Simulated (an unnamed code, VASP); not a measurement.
Rh in VASP and in the unnamed code

```
CELL_PARAMETERS angstrom
2.75580 0.00000 0.00000
-1.37790 2.38659 0.00000
0.00000 0.00000 9.19300
ATOMIC_POSITIONS crystal
Rh 0.00000 0.00000 0.00000
Rh 0.33333 0.66667 0.25000
Rh 0.00000 0.00000 0.50000
Rh 0.66667 0.33333 0.75000
```

Alike in both runs: task single point; functional PBEsol; k mesh 18 × 18 × 6; occupations gaussian, width 0.15 eV; no spin polarisation.

```csv
,VASP,unnamed code
version,VASP 6.6.1,unnamed code
potentials or method,"VASP PAW PBE potentials, release 64 (Rh_pv)","scalar-relativistic, plane waves, PAW"
plane-wave cutoff (eV),520,420
valence electrons in the cell,60,68
```

```tsv
	VASP	unnamed code	unnamed code less VASP
gap on the k mesh at the Fermi level (eV)	none	none	-
pressure (GPa)	-24.4	-24.3	+0.04
traceless stress, the component that is largest in VASP (GPa)	-3.58	-3.59	-0.003
```

VASP's potentials were made for PBE, not for PBEsol, and the unnamed code warns of the same on its side. A gap of «none» marks a metal or a gap that the smearing closes. VASP's potentials hold 60 valence electrons a cell and the unnamed code's 68, so a difference there can come from the potentials and not from the codes.

Run times:

- unnamed code: 9.8 s of wall time on 2 threads of an Arm Neoverse V1, started by `dft run input.yaml --threads 2 --pin off --max-ram 4096MiB --backend cpu --events-out ev --progress --plain --runs-dir out`.

Each time is that of a single run on a host shared with other jobs, which can slow it. A time includes anything else that the run computed. The unnamed code was a development build. These times show the scale of the cost.
